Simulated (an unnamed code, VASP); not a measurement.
# Rh in VASP and in the unnamed code

INCAR

```
PREC = Accurate
ENCUT = 500
EDIFF = 1E-6
ISMEAR = 0
SIGMA = 0.1
LREAL = False
LASPH = True
NELM = 120
ALGO = Normal
ISIF = 2
LWAVE = False
LCHARG = True
GGA = PE
LELF = True
LVHAR = True
NBANDS = 14
GGA_COMPAT = False
```

Contents of KPOINTS:

```
regular mesh
0
Gamma
  18 18 18
```

Contents of POSCAR:

```
Rh
1.0
    0.0000000000      1.8758264167      1.8758264167
    1.8758264167      0.0000000000      1.8758264167
    1.8758264167      1.8758264167      0.0000000000
Rh
1
Direct
    0.0000000000      0.0000000000      0.0000000000
```

Input for the unnamed code:

```yaml
crystal:
  lattice:
    - [0.0, 1.8758264167, 1.8758264167]
    - [1.8758264167, 0.0, 1.8758264167]
    - [1.8758264167, 1.8758264167, 0.0]
  atoms:
    - { symbol: Rh, position: [0.0, 0.0, 0.0] }
basis:
  ecutwfc: 600.0
kpoints:
  mp_grid: { grid: [18, 18, 18] }
hamiltonian:
  xc: pbe
scf:
  occupations: { method: gaussian, width: 0.1 }
output:
  forces: true
  stress: true
  eigenvalues: true
```

Alike in both runs: task single point; functional PBE; k mesh 18 × 18 × 18; occupations gaussian, width 0.1 eV; no spin polarisation.

```csv
,VASP,unnamed code
version,VASP 6.6.1,unnamed code
potentials or method,"VASP PAW PBE potentials, release 64 (Rh_pv)","scalar-relativistic, plane waves, PAW"
plane-wave cutoff (eV),500,600
valence electrons in the cell,15,17
```

VASP gave:

- gap on the k mesh at the Fermi level (eV): none
- pressure (GPa): 18.8

**Question.** What did the unnamed code give for the same quantities?

**Answer.** gap on the k mesh at the Fermi level (eV): none; pressure (GPa): 18.7.

A gap of «none» marks a metal or a gap that the smearing closes. The functional is the same, so the differences come from potentials, cutoffs and numerics. VASP's potentials hold 15 valence electrons a cell and the unnamed code's 17, so a difference there can come from the potentials and not from the codes.

Cost of the runs:

- unnamed code: 0.75 s of wall time on 4 threads of an Intel Xeon 6975P-C (Granite Rapids), started by `dft run input.yaml --threads 4 --pin off --max-ram 10240MiB --backend cpu --events-out ev --progress --plain --runs-dir out`.

Each time is that of a single run on a host shared with other jobs, which can slow it. A time includes anything else that the run computed. The unnamed code was a development build. These times show the scale of the cost.
